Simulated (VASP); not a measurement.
A run of VASP 6.6.1 is set up as follows.

The input INCAR:

```
PREC = Accurate
ENCUT = 520
EDIFF = 1E-6
ISMEAR = 0
SIGMA = 0.05
LREAL = False
LASPH = True
NELM = 60
ALGO = Normal
ISIF = 2
LWAVE = False
LCHARG = False
GGA = PE
NBANDS = 24
```

The input KPOINTS:

```
Automatic mesh
0
Gamma
  12 12 12
```

File POSCAR:

```
CoPtO2
1.0
    1.4122699173      0.8153744169      5.9393891094
   -1.4122699173      0.8153744169      5.9393891094
    0.0000000000     -1.6307488338      5.9393891094
Co Pt O
1 1 2
Direct
    0.5000000000      0.5000000000      0.5000000000
    0.0000000000      0.0000000000      0.0000000000
    0.8933682195      0.8933682195      0.8933682195
    0.1122440300      0.1122440300      0.1122440300
```

Potentials or basis: VASP PAW PBE potentials, release 64 (Co, Pt, O).

Command:

```bash
$ cat potpaw_PBE.64/Co/POTCAR potpaw_PBE.64/Pt/POTCAR potpaw_PBE.64/O/POTCAR > POTCAR
$ mpirun -np 1 vasp_std > vasp.out
```

Q: Predict the band gap on the k mesh.

A: Zero (an odd number of electrons rules out a gap without spin polarisation).

Q: Estimate the largest force.

A: 2.850 eV/Å.

Q: Predict the pressure.

A: 7.4 GPa.

Stress tensor (GPa, compression positive):
```
 3.41  0.00  0.00
 0.00  3.41  0.00
 0.00  0.00 15.35
```

Caveat: the cell stands under pressure; spin-orbit coupling is left out, which moves the levels of the heavy elements; an odd number of electrons without spin polarisation forces a metal; a magnetic or distorted state may lie lower; the run has no spin polarisation; semilocal functionals often make such compounds metallic where correlation or magnetic order opens a gap, which also shifts bond lengths. Spin polarisation is off, so any magnetic state and its effect on volume and gap are missing.

Cost: the PBE single point behind this (4 atoms in its input) took 6.1 min of wall time on one MPI rank of Intel Xeon 6975P-C (Granite Rapids). The host was shared with other jobs, which can slow a run.
